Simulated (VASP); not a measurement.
# InGaO2 (P4/mmm) in VASP: relaxation of cell and atoms with PBE

Aim: the relaxation of cell and atoms of InGaO2 with PBE.

All numbers are computed with VASP 6.6.1; they aren't measurements. Logs are shortened: lines on timing, memory, paths and dates and some standing lists are left out, and cuts for length are marked.

**1. The cell of the first run**

It takes space group P4/mmm (No. 123, tetragonal). The conventional cell has a = 3.826 Å, b = 3.826 Å, c = 4.347 Å, α = 90.00°, β = 90.00°, γ = 90.00°. Within 3.9 Å of In (site symmetry 4/mmm) lie 8 O at 2.90 Å and 8 Ga at 3.47 Å and 4 In at 3.83 Å. Within 2.5 Å of Ga (site symmetry 4/mmm) lie 4 O at 1.91 Å. O (site symmetry mmm) has 2 Ga at 1.91 Å within 2.5 Å.

The cell was built from a structure type or drawn by symmetry, and may not be a known phase.

**2. Relaxation of cell and atoms, PBE**

INCAR

```
SYSTEM = InGaO2
ALGO     = Normal         ! electronic algorithm
EDIFF    = 1E-7           ! SCF threshold, eV
EDIFFG   = -0.01          ! ionic threshold
ENCUT    = 600            ! plane-wave cutoff, eV
GGA      = PE             ! functional
GGA_COMPAT= .FALSE.      
IBRION   = 2              ! ionic algorithm
ISIF     = 3              ! what is computed and relaxed
ISMEAR   = 0              ! smearing method
LASPH    = .TRUE.         ! aspherical terms in the spheres
LCHARG   = .FALSE.        ! write CHGCAR
LREAL    = .FALSE.        ! projectors in reciprocal space
LWAVE    = .FALSE.        ! write WAVECAR
NELM     = 120            ! most SCF steps
NELMIN   = 4            
NSW      = 100            ! ionic steps
PREC     = Accurate       ! precision mode
SIGMA    = 0.1            ! smearing width, eV
```

KPOINTS

```
k-points
0
G
  12 12 10
  0 0 0
```

POSCAR

```
InGaO2
1.0
    3.8255441576      0.0000000000      0.0000000000
    0.0000000000      3.8255441576      0.0000000000
    0.0000000000      0.0000000000      4.3465354696
In Ga O
1 1 2
Direct
    0.5000000000      0.5000000000      0.5000000000
    0.0000000000      0.0000000000      0.0000000000
    0.5000000000      0.0000000000      0.0000000000
    0.0000000000      0.5000000000      0.0000000000
```

Potentials or basis: VASP PAW PBE potentials, release 64 (In_d, Ga_d, O).

Command:

```sh
> cat potpaw_PBE.64/In_d/POTCAR potpaw_PBE.64/Ga_d/POTCAR potpaw_PBE.64/O/POTCAR > POTCAR
> mpirun -np 1 vasp_std > vasp.out
```

OUTCAR:

```text
SYSTEM = InGaO2
   EDIFF = 1E-7
   EDIFFG = -0.01
   ENCUT = 600
   GGA = PE
   IBRION = 2
   ISIF = 3
   ISMEAR = 0
   LASPH = .TRUE.
   LREAL = .FALSE.
   NELM = 120
   NELMIN = 4
   NSW = 100
   PREC = Accurate

 ion  position               nearest neighbor table
   1  0.500  0.500  0.500-   3 2.90   4 2.90   3 2.90   4 2.90   3 2.90   3 2.90   4 2.90   4 2.90
                             2 3.47   2 3.47   2 3.47   2 3.47   2 3.47   2 3.47   2 3.47   2 3.47
   2  0.000  0.000  0.000-   3 1.91   4 1.91   4 1.91   3 1.91   1 3.47   1 3.47   1 3.47   1 3.47
                             1 3.47   1 3.47   1 3.47   1 3.47
   3  0.500  0.000  0.000-   2 1.91   2 1.91   1 2.90   1 2.90   1 2.90   1 2.90
   4  0.000  0.500  0.000-   2 1.91   2 1.91   1 2.90   1 2.90   1 2.90   1 2.90

  LATTYP: Found a simple tetragonal cell.
 ALAT       =     3.8255441576
 C/A-ratio  =     1.1361875045

  Lattice vectors:

 A1 = (   3.8255441576,   0.0000000000,   0.0000000000)
 A2 = (   0.0000000000,   3.8255441576,   0.0000000000)
 A3 = (   0.0000000000,   0.0000000000,   4.3465354696)

Analysis of symmetry for initial positions (statically):
=====================================================================
 Subroutine PRICEL returns:
 Original cell was already a primitive cell.

 Routine SETGRP: Setting up the symmetry group for a
 simple tetragonal supercell.

 Subroutine GETGRP returns: Found 16 space group operations
 (whereof 16 operations were pure point group operations)
 out of a pool of 16 trial point group operations.

The static configuration has the point symmetry D_4h.

Analysis of symmetry for dynamics (positions and initial velocities):
=====================================================================
 Subroutine PRICEL returns:
 Original cell was already a primitive cell.

 Routine SETGRP: Setting up the symmetry group for a
 simple tetragonal supercell.

 Subroutine GETGRP returns: Found 16 space group operations
 (whereof 16 operations were pure point group operations)
 out of a pool of 16 trial point group operations.

The dynamic configuration has the point symmetry D_4h.

 Subroutine INISYM returns: Found 16 space group operations
 (whereof 16 operations are pure point group operations),
 and found     1 'primitive' translations

----------------------------------------------------------------------------------------

                                     Primitive cell

  volume of cell :      63.6106

  direct lattice vectors                    reciprocal lattice vectors
     3.825544158  0.000000000  0.000000000     0.261400721  0.000000000  0.000000000
     0.000000000  3.825544158  0.000000000     0.000000000  0.261400721  0.000000000
     0.000000000  0.000000000  4.346535470     0.000000000  0.000000000  0.230068294

  length of vectors
     3.825544158  3.825544158  4.346535470     0.261400721  0.261400721  0.230068294

  position of ions in fractional coordinates (direct lattice)
     0.500000000  0.500000000  0.500000000
     0.000000000  0.000000000  0.000000000
     0.500000000  0.000000000  0.000000000
     0.000000000  0.500000000  0.000000000

  ion indices of the primitive-cell ions
   primitive index   ion index
                 1           1
                 2           2
                 3           3
                 4           4

----------------------------------------------------------------------------------------

 KPOINTS: k-points

Automatic generation of k-mesh.
 Grid dimensions read from file:
 generate k-points for:   12   12   10

 Generating k-lattice:

  Cartesian coordinates                     Fractional coordinates (reciprocal lattice)
     0.021783393  0.000000000  0.000000000     0.083333333  0.000000000  0.000000000
     0.000000000  0.021783393  0.000000000     0.000000000  0.083333333  0.000000000
     0.000000000  0.000000000  0.023006829     0.000000000  0.000000000  0.100000000

  Length of vectors
     0.021783393  0.021783393  0.023006829

  Shift w.r.t. Gamma in fractional coordinates (k-lattice)
     0.000000000  0.000000000  0.000000000

 Subroutine IBZKPT returns following result:
 ===========================================

 Found    168 irreducible k-points:

 Following reciprocal coordinates:
            Coordinates               Weight
  0.000000  0.000000  0.000000      1.000000
  0.083333  0.000000  0.000000      4.000000
  0.166667  0.000000  0.000000      4.000000
  0.250000  0.000000  0.000000      4.000000
  0.333333  0.000000  0.000000      4.000000
  0.416667  0.000000  0.000000      4.000000
[... 16 lines left out ...]
  0.333333  0.333333  0.000000      4.000000
  0.416667  0.333333  0.000000      8.000000
 [... further k-points ...]
   k-points           NKPTS =    168   k-points in BZ     NKDIM =    168   number of bands    NBANDS=     23
   number of dos      NEDOS =    301   number of ions     NIONS =      4
   total plane-waves  NPLWV =  36864
   dimension x,y,z NGX =    32 NGY =   32 NGZ =   36
   dimension x,y,z NGXF=    64 NGYF=   64 NGZF=   72
   ions per type =               1   1   2
   NGX,Y,Z   is equivalent  to a cutoff of  13.91, 13.91, 13.77 a.u.
   NGXF,Y,Z  is equivalent  to a cutoff of  27.81, 27.81, 27.54 a.u.
 SYSTEM =  InGaO2
   PREC   = accura    normal or accurate (medium, high low for compatibility)
   ISTART =      0    job   : 0-new  1-cont  2-samecut
   ICHARG =      2    charge: 1-file 2-atom 10-const
   ISPIN  =      1    spin polarized calculation?
   LNONCOLLINEAR =      F non collinear calculations
   LSORBIT =      F    spin-orbit coupling
   LASPH  =      T    aspherical Exc in radial PAW
   ENCUT  =  600.0 eV  44.10 Ry    6.64 a.u.   7.64  7.64  8.68*2*pi/ulx,y,z
   NELM   =    120;   NELMIN=  4; NELMDL= -5     # of ELM steps
   EDIFF  = 0.1E-06   stopping-criterion for ELM
   LREAL  =      F    real-space projection
   EDIFFG = -.1E-01   stopping-criterion for IOM
   NSW    =    100    number of steps for IOM
   IBRION =      2    ionic relax: 0-MD 1-quasi-New 2-CG
   NFREE  =      1    steps in history (QN), initial steepest desc. (CG)
   ISIF   =      3    stress and relaxation
   ISYM   =      2    0-nonsym 1-usesym 2-fastsym
   POTIM  = 0.5000    time-step for ionic-motion
   TEBEG  =    0.0;   TEEND  =   0.0 temperature during run
   PSTRESS=    0.0 pullay stress
   NELECT =      38.0000    total number of electrons
   NUPDOWN=      -1.0000    fix difference up-down
   EMIN   =  10.00;   EMAX   =-10.00  energy-range for DOS
   EFERMI =   0.00;   METHOD = LEGACY
   ISMEAR =     0;   SIGMA  =   0.10  broadening in eV -4-tet -1-fermi 0-gaus
   EFERMI_NEDOS =   21; number of points for ismear=-14 and -15
   IALGO  =     38    algorithm
   IMIX   =      4    mixing-type and parameters
     AMIX     =   0.40;   BMIX     =  1.00
     AMIX_MAG =   1.60;   BMIX_MAG =  1.00
  volume/ion in A,a.u.               =      15.90       107.32
  Fermi-wavevector in a.u.,A,eV,Ry     =   1.378773  2.605503 25.864884  1.901015
  Thomas-Fermi vector in A             =   2.503804
   LORBIT       =      0    0 simple, 1 ext, 2 COOP (PROOUT), +10 PAW based schemes
   GGA     = PE    functional components
   LHFCALC =     F    Hartree Fock is set to
   AEXX    =    0.0000 exact exchange contribution
   IVDW    =     0    specifies the selected vdW correction
   LEPSILON=     F    determine dielectric tensor
   LRPA    =     F    only Hartree local field effects (RPA)
 conjugate gradient relaxation of ions
 non-spin polarized calculation
 Gauss-broadening in eV      SIGMA  =   0.10
  energy-cutoff  :      600.00
  volume of cell :       63.61
 maximum number of plane-waves:      2144
 NGX is ok and might be reduce to    32
   NGX = 15   NGY = 15   NGZ = 17

--------------------------------------- Ionic step        1  -------------------------------------------

 number of electron      38.0000018 magnetization

 Free energy of the ion-electron system (eV)
  ---------------------------------------------------
  ext. energy  EPLUGINS =         0.00000000
  ---------------------------------------------------
  free energy    TOTEN  =       -18.65398609 eV

  energy without entropy =      -18.65317651  energy(sigma->0) =      -18.65358130

------------------------ aborting loop because EDIFF is reached ----------------------------------------

  FORCE on cell =-STRESS in cart. coord.  units (eV):
  Direction    XX          YY          ZZ          XY          YZ          ZX
  --------------------------------------------------------------------------------------
  -------------------------------------------------------------------------------------
  Total        0.0952064      0.0952064     -0.0612196      0.0000000      0.0000000     -0.0000000
  in kB        2.3979871      2.3979871     -1.5419528      0.0000000      0.0000000     -0.0000000
  external PRESSURE =       1.0846738 kB  Pullay stress =       0.0000000 kB

 VOLUME and BASIS-vectors are now :
 -----------------------------------------------------------------------------
  energy-cutoff  :      600.00
  volume of cell :       63.61
      direct lattice vectors                 reciprocal lattice vectors
     3.825544158  0.000000000  0.000000000     0.261400721  0.000000000  0.000000000
     0.000000000  3.825544158  0.000000000     0.000000000  0.261400721  0.000000000
     0.000000000  0.000000000  4.346535470     0.000000000  0.000000000  0.230068294
[... 77 lines left out ...]
 POSITION                                       TOTAL-FORCE (eV/Angst)
 -----------------------------------------------------------------------------------
      1.91476      1.91476      2.17181        -0.000000      0.000000      0.000000
      0.00000      0.00000      0.00000         0.000000      0.000000      0.000000
      1.91476      0.00000     -0.00000         0.000000      0.000000      0.000000
      0.00000      1.91476      0.00000        -0.000000      0.000000      0.000000
 -----------------------------------------------------------------------------------
    total drift:                                0.000000      0.000000     -0.000000

  FREE ENERGIE OF THE ION-ELECTRON SYSTEM (eV)
  ---------------------------------------------------
  free  energy   TOTEN  =       -18.6541060485 eV

  energy  without entropy=      -18.6533037127  energy(sigma->0) =      -18.65370488

--------------------------------------- Ionic step        4  -------------------------------------------

 number of electron      38.0000019 magnetization

 Free energy of the ion-electron system (eV)
  ---------------------------------------------------
  ext. energy  EPLUGINS =         0.00000000
  ---------------------------------------------------
  free energy    TOTEN  =       -18.65415338 eV

  energy without entropy =      -18.65333443  energy(sigma->0) =      -18.65374390

 E-fermi :   4.9760     XC(G=0): -10.2920

 val. band max:        4.9313004713   @ k =   0.5000   0.0000   0.0000
 cond. band min:       4.9775731705   @ k =   0.5000   0.0833   0.0000
 fundamental gap:      0.0462726992
 Fermi energy:         4.9759954600

 k-point     1 :       0.0000    0.0000    0.0000
  band No.  band energies     occupation
      1     -14.0639      2.00000
      2     -13.0287      2.00000
      3      -9.9554      2.00000
      4      -9.9554      2.00000
      5      -9.8454      2.00000
      6      -9.6476      2.00000
[... 15 lines left out ...]
     22      10.6650      0.00000
     23      10.6650      0.00000
[... 575 lines left out ...]
      1     -13.0344      2.00000
      2     -12.8113      2.00000
      3     -10.1417      2.00000
      4      -9.9958      2.00000
      5      -9.9880      2.00000
      6      -9.8220      2.00000
[... 15 lines left out ...]
     22       8.5756      0.00000
     23       9.4545      0.00000

 [... further k-points ...]
[... 5 lines left out ...]
  --------------------------------------------------------------------------------------
  -------------------------------------------------------------------------------------
  Total       -0.0097529     -0.0097529     -0.0391690      0.0000000      0.0000000      0.0000000
  in kB       -0.2455228     -0.2455228     -0.9860492      0.0000000      0.0000000      0.0000000
  external PRESSURE =      -0.4923649 kB  Pullay stress =       0.0000000 kB

 VOLUME and BASIS-vectors are now :
 -----------------------------------------------------------------------------
  energy-cutoff  :      600.00
  volume of cell :       63.64
      direct lattice vectors                 reciprocal lattice vectors
     3.829556549  0.000000000 -0.000000000     0.261126840 -0.000000000  0.000000000
     0.000000000  3.829556549  0.000000000     0.000000000  0.261126840  0.000000000
    -0.000000000  0.000000000  4.339677069     0.000000000 -0.000000000  0.230431893

 POSITION                                       TOTAL-FORCE (eV/Angst)
 -----------------------------------------------------------------------------------
      1.91478      1.91478      2.16984        -0.000000      0.000000      0.000000
      0.00000      0.00000     -0.00000        -0.000000      0.000000      0.000000
      1.91478      0.00000     -0.00000         0.000000      0.000000      0.000000
      3.82956      1.91478      4.33968         0.000000      0.000000      0.000000
 -----------------------------------------------------------------------------------
    total drift:                                0.000000      0.000000     -0.000000

  FREE ENERGIE OF THE ION-ELECTRON SYSTEM (eV)
  ---------------------------------------------------
  free  energy   TOTEN  =       -18.6541533762 eV

  energy  without entropy=      -18.6533344252  energy(sigma->0) =      -18.65374390

 reached required accuracy - stopping structural energy minimisation
```

It took 6 min on 1 thread of Intel Xeon Platinum 8488C (Sapphire Rapids), shared host; peak memory 0.43 GiB.

What came out:

```yaml
Free_energy: -18.6542 eV
Relaxed_volume: 15.91 Å³/atom
Relaxed_cell: a = 3.830 Å, b = 3.830 Å, c = 4.340 Å, α = 90.00°, β = 90.00°, γ = 90.00°
Space_group_after_relaxing_to_0.1_Å: P4/mmm (No. 123)
Energy_gained_by_relaxing: 0.0 meV/atom
Ionic_steps: 4
Pressure_after_relaxing: 0.0 GPa
Band_gap_on_the_k_mesh: zero (bands 19 and 20 overlap by 0.34 eV)
```

The path:
| step | energy change (eV) | largest force (eV/Å) | pressure (GPa) | volume (Å³) |
| --- | --- | --- | --- | --- |
| 1 | 0.0000 | 0.0000 | 0.11 | 63.61 |
| 2 | -0.0001 | 0.0000 | -0.11 | 63.71 |
| 3 | -0.0001 | 0.0000 | -0.09 | 63.70 |
| 4 | -0.0002 | 0.0000 | -0.05 | 63.64 |

Final structure:
```
CELL_PARAMETERS angstrom
3.82956 0.00000 0.00000
0.00000 3.82956 0.00000
0.00000 0.00000 4.33968
ATOMIC_POSITIONS crystal
In 0.50000 0.50000 0.50000
Ga 0.00000 0.00000 0.00000
O 0.50000 0.00000 0.00000
O 0.00000 0.50000 0.00000
```

Caveat: spin-orbit coupling is left out, which moves the levels of the heavy elements.
